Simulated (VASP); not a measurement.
Here is a VASP 6.6.1 calculation.

The input INCAR:

```
SYSTEM = SrZn2Sb2
ALGO = Normal ; EDIFF = 1E-6
ENCUT = 400 ; GGA = PS
GGA_COMPAT = .FALSE. ; ISIF = 2
ISMEAR = -1 ; LASPH = .TRUE.
LCHARG = .FALSE. ; LREAL = .FALSE.
LWAVE = .FALSE. ; NBANDS = 30
NELM = 120 ; NELMDL = -8
PREC = Accurate ; SIGMA = 0.05
```

KPOINTS

```
k-points
0
G
  3 2 1
  0 0 0
```

The input POSCAR:

```
SrZn2Sb2
1.0
   -4.4684750000      0.0000000000      0.0000000000
    0.1744270000      7.7686750000      0.0000000000
    0.0000000000      0.0000000000    -13.7357050000
Zn Sr Sb
2 1 2
Direct
    0.5925002266      0.3486871313      0.9569560499
    0.0923582639      0.6258468787      0.8449003528
    0.5919036880      0.0106338597      0.7780271198
    0.6199907485      0.7175217138      0.9294722040
    0.0822701147      0.2803920875      0.8530818768
```

Potentials or basis: VASP PAW PBE potentials, release 64 (Zn, Sr_sv, Sb).

Launch:

```sh
$ cat potpaw_PBE.64/Zn/POTCAR potpaw_PBE.64/Sr_sv/POTCAR potpaw_PBE.64/Sb/POTCAR > POTCAR
$ mpirun -np 1 vasp_std > vasp.out
```

Question: What does it give for the band gap on the k mesh?

Answer: 0.53 eV (least direct gap 0.66 eV).

Question: Estimate the largest force.

Answer: 1.260 eV/Å.

Forces in eV/Å, atoms in the order of the input:
```
Zn   0.145  0.610  1.092
Zn  -0.618 -0.104 -0.256
Sr   0.226  0.130 -0.358
Sb   0.573 -0.289 -0.175
Sb  -0.327 -0.348 -0.303
```

Caveat: the k points lie up to 0.47 Å⁻¹ apart; there is no dipole correction, which matters where the two faces differ; semilocal functionals underestimate gaps, and a narrow one can read as zero; the PAW data sets were made with another functional, which shifts forces and pressure a little; spin-orbit coupling is left out, which moves the levels of the heavy elements.

The PBEsol single point behind this (5 atoms in its input) took 2.7 min of wall time on one MPI rank of Intel Xeon 8481C. The host was shared, so the time is rough.
